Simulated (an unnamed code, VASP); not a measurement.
## One calculation of Rb2Cu, two programs

```
Rb Cu
1.0
     6.11956    0.00000    0.00000
    -3.05978    5.29970    0.00000
     0.00000    0.00000    4.17275
Rb Cu
2 1
Direct
  0.33333 0.66667 0.50000
  0.66667 0.33333 0.50000
  0.00000 0.00000 0.00000
```

Change from the starting cell: species swapped into the ErB2 type (P6/mmm, No. 191).

Alike in both runs: functional PBE; k mesh 6 × 6 × 4; occupations gaussian, width 0.1 eV; no spin polarisation.

The unnamed code relaxed the structure, and its values are those at the end. VASP's run is a single point on that final structure, the one shown.

|  | VASP | unnamed code |
| --- | --- | --- |
| version | VASP 6.6.1 | unnamed code |
| potentials or method | VASP PAW PBE potentials, release 64 (Rb_sv, Cu) | scalar-relativistic, plane waves, PAW |
| plane-wave cutoff (eV) | 520 | 420 |
| valence electrons in the cell | 29 | 37 |

```tsv
	VASP	unnamed code	unnamed code less VASP
gap on the k mesh at the Fermi level (eV)	none	none	-
pressure (GPa)	0.2	0.1	-0.01
```

A gap of «none» marks a metal or a gap that the smearing closes. The functional is the same, so the differences come from potentials, cutoffs and numerics. VASP's potentials hold 29 valence electrons a cell and the unnamed code's 37, so a difference there can come from the potentials and not from the codes.

The k mesh is coarse, so the values compare programs but aren't converged.

Cost of the runs:

|  | unnamed code | VASP |
| --- | --- | --- |
| wall time | 43 s | not given |
| run on | 1 thread | 1 core |
| processor | Arm Neoverse V2 | AMD EPYC 7R13 (Zen 3) |
| launch command | `dft run input.yaml --threads 1 --pin off --max-ram 2048MiB --backend cpu --events-out ev --progress --plain --runs-dir out` | `mpirun -np 1 vasp_std > vasp.out` |

Each time is that of a single run on a shared host, so it is rough. The unnamed code's time covers its whole relaxation, of 15 steps. The unnamed code was a development build.
